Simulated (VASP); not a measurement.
# CeC (Fm-3m) in VASP: a series of runs

Runs on CeC. Level: PBEsol. Tasks: electric field gradients.

Everything below comes from runs of VASP 6.6.1. Logs are shortened: lines on timing, memory, paths and dates and some standing lists are left out, and cuts for length are marked.

### 1 The cell of the first run

It takes space group Fm-3m (No. 225, cubic). The conventional cell has a = 5.260 Å, b = 5.260 Å, c = 5.260 Å, α = 90.00°, β = 90.00°, γ = 90.00°. Within 3.5 Å of Ce (site symmetry m-3m) lie 6 C at 2.63 Å. Within 3.5 Å of C (site symmetry m-3m) lie 6 Ce at 2.63 Å.

### 2 Electric field gradients, PBEsol (18.20 Å³/atom)

Input file INCAR:

```
  PREC = Accurate
  ENCUT = 520
  EDIFF = 1E-8
  ISMEAR = -1
  SIGMA = 0.03
  LREAL = F
  LASPH = T
  NELM = 200
  ALGO = Normal
  ISIF = 2
  LWAVE = F
  LCHARG = F
  GGA = PS
  LEFG = T
  NBANDS = 15
  GGA_COMPAT = F
  LMAXMIX = 6
```

Input file KPOINTS:

```
regular mesh
0
Gamma
  12 12 12
```

Input file POSCAR:

```
CeC
1.0
    0.0000000000      2.6302317203      2.6302317203
    2.6302317203      0.0000000000      2.6302317203
    2.6302317203      2.6302317203      0.0000000000
Ce C
1 1
Direct
    0.0000000000      0.0000000000      0.0000000000
    0.5000000000      0.5000000000      0.5000000000
```

Potentials or basis: VASP PAW PBE potentials, release 64 (Ce, C).

The run is started by

```
$ cat potpaw_PBE.64/Ce/POTCAR potpaw_PBE.64/C/POTCAR > POTCAR
$ mpirun -np 1 vasp_std > vasp.out
```

OUTCAR:

```text
PREC = Accurate
   ENCUT = 520
   EDIFF = 1E-8
   ISMEAR = -1
   LREAL = F
   LASPH = T
   NELM = 200
   ISIF = 2
   GGA = PS

 ion  position               nearest neighbor table
   1  0.000  0.000  0.000-
   2  0.500  0.500  0.500-

  LATTYP: Found a face centered cubic cell.
 ALAT       =     5.2604634406

  Lattice vectors:

 A1 = (   0.0000000000,   2.6302317203,   2.6302317203)
 A2 = (   2.6302317203,   0.0000000000,   2.6302317203)
 A3 = (   2.6302317203,   2.6302317203,   0.0000000000)

Analysis of symmetry for initial positions (statically):
=====================================================================
 Subroutine PRICEL returns:
 Original cell was already a primitive cell.

 Routine SETGRP: Setting up the symmetry group for a
 face centered cubic supercell.

 Subroutine GETGRP returns: Found 48 space group operations
 (whereof 48 operations were pure point group operations)
 out of a pool of 48 trial point group operations.

The static configuration has the point symmetry O_h .

Analysis of symmetry for dynamics (positions and initial velocities):
=====================================================================
 Subroutine PRICEL returns:
 Original cell was already a primitive cell.

 Routine SETGRP: Setting up the symmetry group for a
 face centered cubic supercell.

 Subroutine GETGRP returns: Found 48 space group operations
 (whereof 48 operations were pure point group operations)
 out of a pool of 48 trial point group operations.

The dynamic configuration has the point symmetry O_h .

 Subroutine INISYM returns: Found 48 space group operations
 (whereof 48 operations are pure point group operations),
 and found     1 'primitive' translations

----------------------------------------------------------------------------------------

                                     Primitive cell

  volume of cell :      36.3925

  direct lattice vectors                    reciprocal lattice vectors
     0.000000000  2.630231720  2.630231720    -0.190097320  0.190097320  0.190097320
     2.630231720  0.000000000  2.630231720     0.190097320 -0.190097320  0.190097320
     2.630231720  2.630231720  0.000000000     0.190097320  0.190097320 -0.190097320

  length of vectors
     3.719709371  3.719709371  3.719709371     0.329258216  0.329258216  0.329258216

  position of ions in fractional coordinates (direct lattice)
     0.000000000  0.000000000  0.000000000
     0.500000000  0.500000000  0.500000000

  ion indices of the primitive-cell ions
   primitive index   ion index
                 1           1
                 2           2

----------------------------------------------------------------------------------------

 KPOINTS: regular mesh

Automatic generation of k-mesh.
 Grid dimensions read from file:
 generate k-points for:   12   12   12

 Generating k-lattice:

  Cartesian coordinates                     Fractional coordinates (reciprocal lattice)
    -0.015841443  0.015841443  0.015841443     0.083333333  0.000000000  0.000000000
     0.015841443 -0.015841443  0.015841443     0.000000000  0.083333333  0.000000000
     0.015841443  0.015841443 -0.015841443     0.000000000  0.000000000  0.083333333

  Length of vectors
     0.027438185  0.027438185  0.027438185

  Shift w.r.t. Gamma in fractional coordinates (k-lattice)
     0.000000000  0.000000000  0.000000000

 Subroutine IBZKPT returns following result:
 ===========================================

 Found     72 irreducible k-points:

 Following reciprocal coordinates:
            Coordinates               Weight
  0.000000  0.000000  0.000000      1.000000
  0.083333  0.000000  0.000000      8.000000
  0.166667  0.000000  0.000000      8.000000
  0.250000  0.000000  0.000000      8.000000
  0.333333  0.000000  0.000000      8.000000
  0.416667  0.000000  0.000000      8.000000
[... 16 lines left out ...]
  0.500000  0.166667  0.000000     24.000000
 -0.416667  0.166667  0.000000     24.000000
 [... further k-points ...]
   k-points           NKPTS =     72   k-points in BZ     NKDIM =     72   number of bands    NBANDS=     15
   number of dos      NEDOS =    301   number of ions     NIONS =      2
   total plane-waves  NPLWV =  21952
   dimension x,y,z NGX =    28 NGY =   28 NGZ =   28
   dimension x,y,z NGXF=    56 NGYF=   56 NGZF=   56
   ions per type =               1   1
   NGX,Y,Z   is equivalent  to a cutoff of  12.51, 12.51, 12.51 a.u.
   NGXF,Y,Z  is equivalent  to a cutoff of  25.03, 25.03, 25.03 a.u.
 SYSTEM =  unknown system
   PREC   = accura    normal or accurate (medium, high low for compatibility)
   ISTART =      0    job   : 0-new  1-cont  2-samecut
   ICHARG =      2    charge: 1-file 2-atom 10-const
   ISPIN  =      1    spin polarized calculation?
   LNONCOLLINEAR =      F non collinear calculations
   LSORBIT =      F    spin-orbit coupling
   LASPH  =      T    aspherical Exc in radial PAW
   ENCUT  =  520.0 eV  38.22 Ry    6.18 a.u.   6.92  6.92  6.92*2*pi/ulx,y,z
   NELM   =    200;   NELMIN=  2; NELMDL= -5     # of ELM steps
   EDIFF  = 0.1E-07   stopping-criterion for ELM
   LREAL  =      F    real-space projection
   EDIFFG = 0.1E-06   stopping-criterion for IOM
   NSW    =      0    number of steps for IOM
   IBRION =     -1    ionic relax: 0-MD 1-quasi-New 2-CG
   NFREE  =      0    steps in history (QN), initial steepest desc. (CG)
   ISIF   =      2    stress and relaxation
   ISYM   =      2    0-nonsym 1-usesym 2-fastsym
   POTIM  = 0.5000    time-step for ionic-motion
   TEBEG  =    0.0;   TEEND  =   0.0 temperature during run
   PSTRESS=    0.0 pullay stress
   NELECT =      16.0000    total number of electrons
   NUPDOWN=      -1.0000    fix difference up-down
   EMIN   =  10.00;   EMAX   =-10.00  energy-range for DOS
   EFERMI =   0.00;   METHOD = LEGACY
   ISMEAR =    -1;   SIGMA  =   0.03  broadening in eV -4-tet -1-fermi 0-gaus
   EFERMI_NEDOS =   21; number of points for ismear=-14 and -15
   IALGO  =     38    algorithm
   IMIX   =      4    mixing-type and parameters
     AMIX     =   0.40;   BMIX     =  1.00
     AMIX_MAG =   1.60;   BMIX_MAG =  1.00
  volume/ion in A,a.u.               =      18.20       122.79
  Fermi-wavevector in a.u.,A,eV,Ry     =   1.244832  2.352392 21.083686  1.549607
  Thomas-Fermi vector in A             =   2.379081
   LORBIT       =      0    0 simple, 1 ext, 2 COOP (PROOUT), +10 PAW based schemes
   GGA     = PS    functional components
   LHFCALC =     F    Hartree Fock is set to
   AEXX    =    0.0000 exact exchange contribution
   IVDW    =     0    specifies the selected vdW correction
   LEPSILON=     F    determine dielectric tensor
   LRPA    =     F    only Hartree local field effects (RPA)
 non-spin polarized calculation
  energy-cutoff  :      520.00
  volume of cell :       36.39
 maximum number of plane-waves:      1002
   NGX = 13   NGY = 13   NGZ = 13

 number of electron      15.9999999 magnetization

 Free energy of the ion-electron system (eV)
  ---------------------------------------------------
  ext. energy  EPLUGINS =         0.00000000
  ---------------------------------------------------
  free energy    TOTEN  =       -16.20866948 eV

  energy without entropy =      -16.20440210  energy(sigma->0) =      -16.20653579

 E-fermi :   6.8294     XC(G=0): -11.2378

 val. band max:        6.8288828139   @ k =   0.3333   0.2500   0.0000
 cond. band min:       6.8336644130   @ k =   0.2500   0.2500   0.0000
 fundamental gap:      0.0047815991
 Fermi energy:         6.8294362400

 k-point     1 :       0.0000    0.0000    0.0000
  band No.  band energies     occupation
      1     -27.1453      2.00000
      2      -9.1909      2.00000
      3      -9.1909      2.00000
      4      -9.1909      2.00000
      5      -2.1447      2.00000
      6       6.2721      2.00000
      7       6.2721      2.00000
      8       6.2721      2.00000
      9       7.0835      0.00042
     10       7.6909      0.00000
     11       7.6909      0.00000
     12       7.6909      0.00000
     13       9.0843      0.00000
     14       9.0843      0.00000
     15       9.0843      0.00000
[... 397 lines left out ...]
 k-point    24 :      -0.4167    0.1667    0.0000
  band No.  band energies     occupation
      1     -26.9531      2.00000
      2     -10.5897      2.00000
      3      -9.5971      2.00000
      4      -9.3693      2.00000
      5      -0.3755      2.00000
      6       4.2499      2.00000
      7       5.3642      2.00000
      8       5.8040      2.00000
      9       7.3080      0.00000
     10       7.3354      0.00000
     11       7.3591      0.00000
     12       7.6009      0.00000
     13       7.6131      0.00000
     14       7.6690      0.00000
     15       7.7336      0.00000

 [... further k-points ...]

------------------------ aborting loop because EDIFF is reached ----------------------------------------

  FORCE on cell =-STRESS in cart. coord.  units (eV):
  Direction    XX          YY          ZZ          XY          YZ          ZX
  --------------------------------------------------------------------------------------
  -------------------------------------------------------------------------------------
  Total       -1.9111470     -1.9111470     -1.9111470      0.0000000      0.0000000     -0.0000000
  in kB      -84.1380890    -84.1380890    -84.1380890      0.0000000      0.0000000     -0.0000000
  external PRESSURE =     -84.1380890 kB  Pullay stress =       0.0000000 kB

 VOLUME and BASIS-vectors are now :
 -----------------------------------------------------------------------------
  energy-cutoff  :      520.00
  volume of cell :       36.39
      direct lattice vectors                 reciprocal lattice vectors
     0.000000000  2.630231720  2.630231720    -0.190097320  0.190097320  0.190097320
     2.630231720  0.000000000  2.630231720     0.190097320 -0.190097320  0.190097320
     2.630231720  2.630231720  0.000000000     0.190097320  0.190097320 -0.190097320

 POSITION                                       TOTAL-FORCE (eV/Angst)
 -----------------------------------------------------------------------------------
      0.00000      0.00000      0.00000         0.000000     -0.000000      0.000000
      2.63023      2.63023      2.63023        -0.000000      0.000000     -0.000000
 -----------------------------------------------------------------------------------
    total drift:                                0.000000      0.000000      0.000000

  FREE ENERGIE OF THE ION-ELECTRON SYSTEM (eV)
  ---------------------------------------------------
  free  energy   TOTEN  =       -16.2086694766 eV

  energy  without entropy=      -16.2044020972  energy(sigma->0) =      -16.20653579

 Electric field gradients (V/A^2)
---------------------------------------------------------------------
 ion       V_xx      V_yy      V_zz      V_xy      V_xz      V_yz
---------------------------------------------------------------------
   1       0.000    -0.000     0.000     0.000     0.000     0.000
   2       0.000     0.000     0.000     0.000     0.000     0.000
---------------------------------------------------------------------

 Electric field gradients after diagonalization (V/A^2)
 (convention: |V_zz| > |V_xx| > |V_yy|)
----------------------------------------------------------------------
 ion       V_xx      V_yy      V_zz     asymmetry (V_yy - V_xx)/ V_zz
----------------------------------------------------------------------
   1      -0.000    -0.000     0.000       0.000
   2      -0.000    -0.000     0.001       0.000
----------------------------------------------------------------------

           NMR quadrupolar parameters

 Cq : quadrupolar parameter    Cq=e*Q*V_zz/h
 eta: asymmetry parameters     (V_yy - V_xx)/ V_zz
 Q  : nuclear electric quadrupole moment in mb (millibarn)
----------------------------------------------------------------------
 ion       Cq(MHz)       eta       Q (mb)
----------------------------------------------------------------------
   1       0.000       0.000       1.000
   2       0.000       0.000       1.000
----------------------------------------------------------------------
```

It took 2 min on 1 thread of Intel Xeon 8481C, shared host; peak memory 0.2 GiB.

What came out:

| Item | Value |
| --- | --- |
| Free energy | -16.2087 eV |
| Pressure | -8.4 GPa |
| Band gap on the k mesh | zero (bands 8 and 9 overlap by 0.30 eV) |
| Largest electric field gradient by atom | under 0.05 V/Å² on every atom |

Caveat: the cell stands under tension; the PAW data sets were made with another functional, which shifts forces and pressure a little; spin-orbit coupling is left out, which moves the levels of the heavy elements; semilocal functionals describe open f shells poorly, which spoils levels, moments and volumes. Spin polarisation is off, so any magnetic state and its effect on volume and gap are missing.

(Part 1 of 2 ends here.)

The gap in the log of VASP goes by the Fermi energy; the results here count the filled bands.